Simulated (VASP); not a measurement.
# Ti6B11 (a cell with a defect) in VASP: single point with r2SCAN

Aim: the single point of Ti6B11 (a cell with a defect) with r2SCAN.

All numbers are computed with VASP 6.6.1; they aren't measurements. Logs are shortened: lines on timing, memory, paths and dates and some standing lists are left out, and cuts for length are marked.

**1. The cell of the first run**

The cell holds a defect, 17 atoms: a = 5.251 Å, b = 5.251 Å, c = 6.448 Å, α = 90.00°, β = 90.00°, γ = 120.00°.

**2. Single point, r2SCAN**

File POSCAR:

```
Ti6B11
1.0
    4.5476285100      2.6255746000      0.0000000000
   -4.5476285600      2.6255745200      0.0000000000
    0.0000000000      0.0000000000      6.4483601600
Ti B
6 11
Direct
    0.0008594300      0.0007841600      0.0045549200
    0.3338132300      0.6677953200      0.0045843300
    0.6678526800      0.3348205000      0.0045772700
    0.0008239400      0.0006703800      0.4967309300
    0.3336872200      0.6677259500      0.4966399600
    0.6679329100      0.3349084300      0.4966919800
   -0.3398483500      0.6678475700      0.2506098000
    0.3342531200      0.3344701800      0.2505896900
    0.6675210200      0.0010923700      0.2506228000
    0.0008641200      0.3270363800      0.2506861600
    0.3416549500      0.0085647200      0.2506268600
    0.0007714000      0.6677533200      0.7505634400
    0.3341376600      0.3344427700      0.7506287500
    0.6674526500      0.0011110600      0.7506200100
    0.0007868600      0.3325372600      0.7506567900
    0.3360304800      0.0030170800      0.7506363500
    0.6655721000      0.6677806600      0.7506709600
```

File INCAR.step1:

```
PREC     = Accurate       # precision mode
ENCUT    = 460            # plane-wave cutoff, eV
ISMEAR   = 1              # smearing method
SIGMA    = 0.1            # smearing width, eV
LREAL    = False          # projectors in reciprocal space
LASPH    = True           # aspherical terms in the spheres
NELM     = 120            # most SCF steps
NBANDS   = 66             # bands
GGA      = PE             # functional
ALGO     = Normal         # electronic algorithm
EDIFF    = 1E-5           # SCF threshold, eV
LWAVE    = True           # write WAVECAR
LCHARG   = False          # write CHGCAR
GGA_COMPAT= False
```

File INCAR.step2:

```
PREC     = Accurate       # precision mode
ENCUT    = 460            # plane-wave cutoff, eV
EDIFF    = 1E-6           # SCF threshold, eV
ISMEAR   = 1              # smearing method
SIGMA    = 0.1            # smearing width, eV
LREAL    = False          # projectors in reciprocal space
LASPH    = True           # aspherical terms in the spheres
NELM     = 120            # most SCF steps
ALGO     = Normal         # electronic algorithm
ISIF     = 2              # what is computed and relaxed
LWAVE    = False          # write WAVECAR
LCHARG   = True           # write CHGCAR
METAGGA  = R2SCAN         # meta-GGA
LMIXTAU  = True         
LELF     = True           # ELF
LVHAR    = True         
NBANDS   = 66             # bands
ISTART   = 1            
GGA_COMPAT= False
```

File KPOINTS:

```
Automatic mesh
0
Gamma
  4 4 3
```

Potentials or basis: VASP PAW PBE potentials, release 64 (Ti_sv, B).

Run with:

```bash
> cat potpaw_PBE.64/Ti_sv/POTCAR potpaw_PBE.64/B/POTCAR > POTCAR
> cp INCAR.step1 INCAR
> mpirun -np 1 vasp_std > vasp.out
> cp INCAR.step2 INCAR
> mpirun -np 1 vasp_std > vasp.out
```

OUTCAR:

```text
PREC = Accurate
   ENCUT = 460
   EDIFF = 1E-6
   ISMEAR = 1
   LREAL = False
   LASPH = True
   NELM = 120
   ISIF = 2
   METAGGA = R2SCAN
   ISTART = 1

 ion  position               nearest neighbor table
   1  0.001  0.001  0.005-  10 2.34   9 2.36   8 2.36   7 2.38  11 2.38  15 2.39  12 2.40  13 2.40
                            14 2.40  16 2.40  17 2.40
   2  0.334  0.668  0.005-   7 2.34   9 2.36   8 2.36  11 2.38  10 2.38  17 2.39  12 2.40  14 2.40
                            13 2.40  16 2.40  15 2.40
   3  0.668  0.335  0.005-  11 2.33   8 2.36   9 2.36   7 2.38  10 2.38  16 2.39  12 2.40  14 2.40
                            13 2.40  15 2.40  17 2.40
   4  0.001  0.001  0.497-  10 2.34   9 2.36   8 2.36   7 2.38  11 2.38  15 2.39  12 2.39  13 2.40
                            14 2.40  16 2.40  17 2.40
   5  0.334  0.668  0.497-   7 2.34   8 2.36   9 2.36  10 2.38  11 2.38  17 2.39  12 2.40  13 2.40
                            14 2.40  15 2.40  16 2.40
   6  0.668  0.335  0.497-  11 2.34   8 2.36   9 2.36  10 2.38   7 2.38  16 2.39  12 2.39  14 2.40
                            13 2.40  15 2.40  17 2.40
   7  0.660  0.668  0.251-   9 1.73   8 1.73   2 2.34   5 2.34   4 2.38   1 2.38   3 2.38   6 2.38

   8  0.334  0.334  0.251-  11 1.73   7 1.73  10 1.73   3 2.36   2 2.36   6 2.36   1 2.36   5 2.36
                             4 2.36
   9  0.668  0.001  0.251-   7 1.73  11 1.73  10 1.73   2 2.36   1 2.36   3 2.36   5 2.36   4 2.36
                             6 2.36
  10  0.001  0.327  0.251-   9 1.73   8 1.73   4 2.34   1 2.34   5 2.38   6 2.38   2 2.38   3 2.38

  11  0.342  0.009  0.251-   9 1.73   8 1.73   3 2.33   6 2.34   5 2.38   2 2.38   1 2.38   4 2.38

  12  0.001  0.668  0.751-  17 1.76  15 1.76  16 1.76   6 2.39   4 2.39   5 2.40   3 2.40   1 2.40
                             2 2.40
  13  0.334  0.334  0.751-  16 1.75  17 1.75  15 1.75   1 2.40   4 2.40   2 2.40   3 2.40   6 2.40
                             5 2.40
  14  0.667  0.001  0.751-  16 1.75  15 1.75  17 1.75   2 2.40   3 2.40   4 2.40   6 2.40   1 2.40
                             5 2.40
  15  0.001  0.333  0.751-  14 1.75  13 1.75  12 1.76   1 2.39   4 2.39   3 2.40   6 2.40   2 2.40
                             5 2.40
  16  0.336  0.003  0.751-  13 1.75  14 1.75  12 1.76   3 2.39   6 2.39   4 2.40   1 2.40   2 2.40
                             5 2.40
  17  0.666  0.668  0.751-  13 1.75  14 1.75  12 1.76   2 2.39   5 2.39   3 2.40   4 2.40   1 2.40
                             6 2.40

  LATTYP: Found a hexagonal cell.
 ALAT       =     5.2511491166
 C/A-ratio  =     1.2279902964

  Lattice vectors:

 A1 = (   4.5476285100,   2.6255746000,   0.0000000000)
 A2 = (  -4.5476285600,   2.6255745200,   0.0000000000)
 A3 = (   0.0000000000,   0.0000000000,   6.4483601600)

Analysis of symmetry for initial positions (statically):
=====================================================================
 Subroutine PRICEL returns:
 Original cell was already a primitive cell.

 Routine SETGRP: Setting up the symmetry group for a
 hexagonal supercell.

 Subroutine GETGRP returns: Found  1 space group operations
 (whereof  1 operations were pure point group operations)
 out of a pool of 24 trial point group operations.

The static configuration has the point symmetry C_1 .

Analysis of symmetry for dynamics (positions and initial velocities):
=====================================================================
 Subroutine PRICEL returns:
 Original cell was already a primitive cell.

 Routine SETGRP: Setting up the symmetry group for a
 hexagonal supercell.

 Subroutine GETGRP returns: Found  1 space group operations
 (whereof  1 operations were pure point group operations)
 out of a pool of 24 trial point group operations.

The dynamic configuration has the point symmetry C_1 .

 Subroutine INISYM returns: Found  1 space group operations
 (whereof  1 operations are pure point group operations),
 and found     1 'primitive' translations

----------------------------------------------------------------------------------------

                                     Primitive cell

  volume of cell :     153.9886

  direct lattice vectors                    reciprocal lattice vectors
     4.547628510  2.625574600  0.000000000     0.109947413  0.190434509  0.000000000
    -4.547628560  2.625574520  0.000000000    -0.109947416  0.190434507  0.000000000
     0.000000000  0.000000000  6.448360160     0.000000000  0.000000000  0.155078187

  length of vectors
     5.251149117  5.251149120  6.448360160     0.219894829  0.219894829  0.155078187

  position of ions in fractional coordinates (direct lattice)
     0.000859430  0.000784160  0.004554920
     0.333813230  0.667795320  0.004584330
     0.667852680  0.334820500  0.004577270
     0.000823940  0.000670380  0.496730930
     0.333687220  0.667725950  0.496639960
     0.667932910  0.334908430  0.496691980
[... 9 lines left out ...]
     0.336030480  0.003017080  0.750636350
     0.665572100  0.667780660  0.750670960

  ion indices of the primitive-cell ions
   primitive index   ion index
                 1           1
                 2           2
                 3           3
                 4           4
                 5           5
                 6           6
[... 9 lines left out ...]
                16          16
                17          17

----------------------------------------------------------------------------------------

 KPOINTS: Automatic mesh

Automatic generation of k-mesh.
 Grid dimensions read from file:
 generate k-points for:    4    4    3

 Generating k-lattice:

  Cartesian coordinates                     Fractional coordinates (reciprocal lattice)
     0.027486853  0.047608627  0.000000000     0.250000000  0.000000000  0.000000000
    -0.027486854  0.047608627  0.000000000     0.000000000  0.250000000  0.000000000
     0.000000000  0.000000000  0.051692729     0.000000000  0.000000000  0.333333333

  Length of vectors
     0.054973707  0.054973707  0.051692729

  Shift w.r.t. Gamma in fractional coordinates (k-lattice)
     0.000000000  0.000000000  0.000000000

 Subroutine IBZKPT returns following result:
 ===========================================

 Found     26 irreducible k-points:

 Following reciprocal coordinates:
            Coordinates               Weight
  0.000000  0.000000  0.000000      1.000000
  0.250000 -0.000000  0.000000      2.000000
  0.000000  0.250000  0.000000      2.000000
 -0.250000  0.250000  0.000000      2.000000
  0.500000 -0.000000  0.000000      1.000000
  0.000000  0.500000  0.000000      1.000000
[... 16 lines left out ...]
  0.500000  0.250000  0.333333      2.000000
 -0.250000 -0.250000  0.333333      2.000000
 [... further k-points ...]
   k-points           NKPTS =     26   k-points in BZ     NKDIM =     26   number of bands    NBANDS=     66
   number of dos      NEDOS =    301   number of ions     NIONS =     17
   total plane-waves  NPLWV =  76800
   dimension x,y,z NGX =    40 NGY =   40 NGZ =   48
   dimension x,y,z NGXF=    80 NGYF=   80 NGZF=   96
   ions per type =               6  11
   NGX,Y,Z   is equivalent  to a cutoff of  12.66, 12.66, 12.37 a.u.
   NGXF,Y,Z  is equivalent  to a cutoff of  25.33, 25.33, 24.75 a.u.
 SYSTEM =  unknown system
   PREC   = accura    normal or accurate (medium, high low for compatibility)
   ISTART =      1    job   : 0-new  1-cont  2-samecut
   ICHARG =      0    charge: 1-file 2-atom 10-const
   ISPIN  =      1    spin polarized calculation?
   LNONCOLLINEAR =      F non collinear calculations
   LSORBIT =      F    spin-orbit coupling
   LASPH  =      T    aspherical Exc in radial PAW
   ENCUT  =  460.0 eV  33.81 Ry    5.81 a.u.   9.18  9.18 11.28*2*pi/ulx,y,z
   NELM   =    120;   NELMIN=  2; NELMDL=  0     # of ELM steps
   EDIFF  = 0.1E-05   stopping-criterion for ELM
   LREAL  =      F    real-space projection
[... 7 lines left out ...]
   TEBEG  =    0.0;   TEEND  =   0.0 temperature during run
   PSTRESS=    0.0 pullay stress
   NELECT =     105.0000    total number of electrons
   NUPDOWN=      -1.0000    fix difference up-down
   EMIN   =  10.00;   EMAX   =-10.00  energy-range for DOS
   EFERMI =   0.00;   METHOD = LEGACY
   ISMEAR =     1;   SIGMA  =   0.10  broadening in eV -4-tet -1-fermi 0-gaus
   EFERMI_NEDOS =   21; number of points for ismear=-14 and -15
   IALGO  =     38    algorithm
   IMIX   =      4    mixing-type and parameters
     AMIX     =   0.40;   BMIX     =  1.00
     AMIX_MAG =   1.60;   BMIX_MAG =  1.00
  volume/ion in A,a.u.               =       9.06        61.13
  Fermi-wavevector in a.u.,A,eV,Ry     =   1.440926  2.722956 28.249344  2.076268
  Thomas-Fermi vector in A             =   2.559616
   LORBIT       =      0    0 simple, 1 ext, 2 COOP (PROOUT), +10 PAW based schemes
   METAGGA = R2SCAN    functional components
   LHFCALC =     F    Hartree Fock is set to
   AEXX    =    0.0000 exact exchange contribution
   IVDW    =     0    specifies the selected vdW correction
   LEPSILON=     F    determine dielectric tensor
   LRPA    =     F    only Hartree local field effects (RPA)
 non-spin polarized calculation
 Methfessel and Paxton  Order N= 1 SIGMA  =   0.10
  energy-cutoff  :      460.00
  volume of cell :      153.99
 maximum number of plane-waves:      3473
 NGX is ok and might be reduce to    40
   NGX = 19   NGY = 19   NGZ = 23

 number of electron     104.9999998 magnetization

 Free energy of the ion-electron system (eV)
  ---------------------------------------------------
  ext. energy  EPLUGINS =         0.00000000
  ---------------------------------------------------
  free energy    TOTEN  =      -174.69369997 eV

  energy without entropy =     -174.68879781  energy(sigma->0) =     -174.69206592

 E-fermi :   9.1644     XC(G=0): -13.4965

 val. band max:        9.1596172327   @ k =   0.2500   0.5000   0.3333
 cond. band min:       9.2530807763   @ k =   0.5000  -0.0000   0.0000
 fundamental gap:      0.0934635437
 Fermi energy:         9.1643978152

 k-point     1 :       0.0000    0.0000    0.0000
  band No.  band energies     occupation
      1     -49.7920      2.00000
      2     -49.7768      2.00000
      3     -49.7293      2.00000
      4     -49.7292      2.00000
      5     -49.7149      2.00000
      6     -49.7149      2.00000
[... 56 lines left out ...]
     63      11.6722      0.00000
     64      11.6793      0.00000

 k-point     2 :       0.2500   -0.0000    0.0000
  band No.  band energies     occupation
      1     -49.7814      2.00000
      2     -49.7663      2.00000
      3     -49.7360      2.00000
      4     -49.7328      2.00000
      5     -49.7218      2.00000
      6     -49.7186      2.00000
[... 1530 lines left out ...]
     63      12.1999      0.00000
     64      12.2892      0.00000

 [... further k-points ...]

 [bands above 64 left out]

------------------------ aborting loop because EDIFF is reached ----------------------------------------

  FORCE on cell =-STRESS in cart. coord.  units (eV):
  Direction    XX          YY          ZZ          XY          YZ          ZX
  --------------------------------------------------------------------------------------
  -------------------------------------------------------------------------------------
  Total        1.1105409      1.1040644     -5.0905634     -0.0026302     -0.0022940      0.0014918
  in kB       11.5546422     11.4872575    -52.9648576     -0.0273663     -0.0238681      0.0155212
  external PRESSURE =      -9.9743193 kB  Pullay stress =       0.0000000 kB

 VOLUME and BASIS-vectors are now :
 -----------------------------------------------------------------------------
  energy-cutoff  :      460.00
  volume of cell :      153.99
      direct lattice vectors                 reciprocal lattice vectors
     4.547628510  2.625574600  0.000000000     0.109947413  0.190434509  0.000000000
    -4.547628560  2.625574520  0.000000000    -0.109947416  0.190434507  0.000000000
     0.000000000  0.000000000  6.448360160     0.000000000  0.000000000  0.155078187

 POSITION                                       TOTAL-FORCE (eV/Angst)
 -----------------------------------------------------------------------------------
      0.00034      0.00432      0.02937         0.007540     -0.005998      0.079126
     -1.51883      2.62980      0.02956        -0.009275     -0.005810      0.076692
      1.51451      2.63259      0.02952         0.001709      0.010444      0.076660
      0.00070      0.00392      3.20310         0.004347     -0.001232     -0.082781
     -1.51908      2.62928      3.20251        -0.005908      0.001152     -0.073778
      1.51447      2.63303      3.20285         0.002119      0.003564     -0.078616
[... 9 lines left out ...]
      1.51442      0.89019      4.84037         0.001832      0.003796     -0.000257
     -0.01004      3.50082      4.84060        -0.004802     -0.002751     -0.002766
 -----------------------------------------------------------------------------------
    total drift:                                0.000060      0.000015      0.001223

  FREE ENERGIE OF THE ION-ELECTRON SYSTEM (eV)
  ---------------------------------------------------
  free  energy   TOTEN  =      -174.6936999718 eV

  energy  without entropy=     -174.6887978100  energy(sigma->0) =     -174.69206592
```

It took 30 min on 1 thread of Oxide Virtual Turin-like, shared host; peak memory 0.33 GiB.

What came out:

```yaml
Free_energy: -174.6937 eV
Pressure: -1.0 GPa
Largest_force: 0.083 eV/Å
Band_gap_on_the_k_mesh: zero (an odd number of electrons rules out a gap without spin polarisation)
```

Forces in eV/Å, atoms in the order of the input:
```
Ti   0.008 -0.006  0.079
Ti  -0.009 -0.006  0.077
Ti   0.002  0.010  0.077
Ti   0.004 -0.001 -0.083
Ti  -0.006  0.001 -0.074
Ti   0.002  0.004 -0.079
B   -0.020 -0.018  0.002
B   -0.004 -0.003  0.003
B   -0.003  0.004  0.001
B    0.024 -0.013 -0.003
B   -0.002  0.024  0.000
B    0.002  0.004  0.004
B   -0.001  0.000  0.000
B    0.002  0.000  0.000
B    0.005 -0.001 -0.001
B    0.002  0.004  0.000
B   -0.005 -0.003 -0.003
```

Stress tensor (GPa, compression positive):
```
 1.16  0.00  0.00
 0.00  1.15  0.00
 0.00  0.00 -5.30
```

Caveat: the PAW data sets were made with another functional, which shifts forces and pressure a little; an odd number of electrons without spin polarisation forces a metal; a magnetic or distorted state may lie lower.

The gap in the log of VASP goes by the Fermi energy; the results here count the filled bands.